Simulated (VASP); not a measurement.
Set up this calculation in VASP 6.6.1, as the native input.

```
Task                   : single point
Functional             : PBE
Potentials or basis    : VASP PAW PBE potentials, release 64 (Hf_pv, In_d, Se)
Cutoff                 : 500 eV
k mesh                 : 2 × 2 × 2
Occupations            : gaussian, width 0.15 eV
Spin                   : no spin polarisation
Dipole correction      : no
Further INCAR settings : ALGO = Normal; EDIFF = 1e-06; NBANDS = 43
```

The structure of HfIn2Se5 lies in POSCAR:

```
HfIn2Se5
1.0
    0.0000000000      5.7667819623      5.7667819623
    5.7667819623      0.0000000000      5.7667819623
    5.7667819623      5.7667819623      0.0000000000
Hf In Se
1 2 5
Direct
    0.2500000000      0.2500000000      0.2500000000
    0.0000000000      0.0000000000      0.0000000000
    0.7500000000      0.7500000000      0.7500000000
    0.1267244512      0.1267244512      0.1267244512
    0.1267244512      0.1267244512      0.6198266463
    0.1267244512      0.6198266463      0.1267244512
    0.6198266463      0.1267244512      0.1267244512
    0.5000000000      0.5000000000      0.5000000000
```

The cell was generated, and may not be a known phase.

These files were run (other wordings do the same):

INCAR

```
SYSTEM = HfIn2Se5
  ALGO = Normal
  EDIFF = 1E-6
  ENCUT = 500
  GGA = PE
  GGA_COMPAT = .FALSE.
  ISIF = 2
  ISMEAR = 0
  LASPH = .TRUE.
  LCHARG = .FALSE.
  LREAL = .FALSE.
  LWAVE = .FALSE.
  NBANDS = 43
  NELM = 120
  PREC = Accurate
  SIGMA = 0.15
```

KPOINTS

```
k-points
0
G
  2 2 2
  0 0 0
```

Potentials or basis: VASP PAW PBE potentials, release 64 (Hf_pv, In_d, Se).

Command:

```sh
$ cat potpaw_PBE.64/Hf_pv/POTCAR potpaw_PBE.64/In_d/POTCAR potpaw_PBE.64/Se/POTCAR > POTCAR
$ mpirun -np 1 vasp_std > vasp.out
```

It gave:

```yaml
Pressure: -0.1 GPa
Largest_force: 0.061 eV/Å
Band_gap_on_the_k_mesh: zero (bands 33 and 34 overlap by 0.10 eV)
```

Caveat: the k points lie up to 0.47 Å⁻¹ apart; spin-orbit coupling is left out, which moves the levels of the heavy elements.

Run time: 120 s on 1 thread of Intel(R) Xeon(R) Processor (Emerald Rapids), on a shared host, peak memory 0.49 GiB.
